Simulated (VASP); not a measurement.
WCl2F4:

```
W Cl F
1.0
     3.77233    0.00000    0.00000
     0.00000    3.77233    0.00000
     0.00000    0.00000    8.13863
W Cl F
1 2 4
Direct
  0.50000 0.50000 0.00000
  0.50000 0.00000 0.23457
  0.00000 0.50000 0.76543
  0.50000 0.50000 0.50000
  0.00000 0.00000 0.50000
  0.50000 0.00000 0.87084
  0.00000 0.50000 0.12916
```

The cell was generated, and may not be a known phase.

| Item | Value |
| --- | --- |
| Program | VASP 6.6.1 |
| Task | relaxation of cell and atoms |
| Functional | PBE |
| Potentials or basis | VASP PAW PBE potentials, release 64 (W_sv, Cl, F) |
| Cutoff | 600 eV |
| k mesh | 3 × 3 × 2 |
| Occupations | gaussian, width 0.15 eV |
| Spin | no spin polarisation |

At the start: pressure -10.9 GPa; volume 16.55 Å³/atom.

Q: Where does the relaxation end?

A: Over 11 steps the energy falls by 170.4 meV/atom and the volume is 14.33 Å³/atom (-13.4 %); space group P-4m2 (No. 115, to 0.1 Å) before and after.

The path:
```csv
step,energy change (eV),largest force (eV/Å),pressure (GPa),volume (Å³)
1,0.0000,2.2597,-10.88,115.82
2,-0.9430,1.1539,7.70,97.85
3,-1.0460,0.4226,1.64,101.63
4,-1.0462,0.3633,2.03,101.36
5,-1.1245,0.4575,0.50,102.88
6,-1.1331,0.5237,-0.13,103.60
7,-1.1551,0.2674,-1.15,103.73
8,-1.1625,0.2342,-2.18,103.86
9,-1.1749,0.1802,-1.69,103.03
10,-1.1929,0.0282,-0.06,100.56
11,-1.1931,0.0312,0.12,100.30
```

Final structure:
```
W Cl F
1.0
     3.73396    0.00000    0.00000
     0.00000    3.73396    0.00000
     0.00000    0.00000    7.19372
W Cl F
1 2 4
Cartesian
  1.8670 1.8670 0.0000
  1.8670 0.0000 1.5694
  3.7340 1.8670 5.6244
  1.8670 1.8670 3.5969
  0.0000 0.0000 3.5969
  1.8670 0.0000 6.1869
  0.0000 1.8670 1.0068
```

Caveat: the k points lie up to 0.56 Å⁻¹ apart in the final cell.

Cost: the PBE cell relaxation behind this (7 atoms in its input) took 7.2 min (wall time) on one MPI rank of Intel Xeon (Emerald Rapids). Command: `mpirun -np 1 vasp_std > vasp.out`. The host was shared with other jobs, which can slow a run.
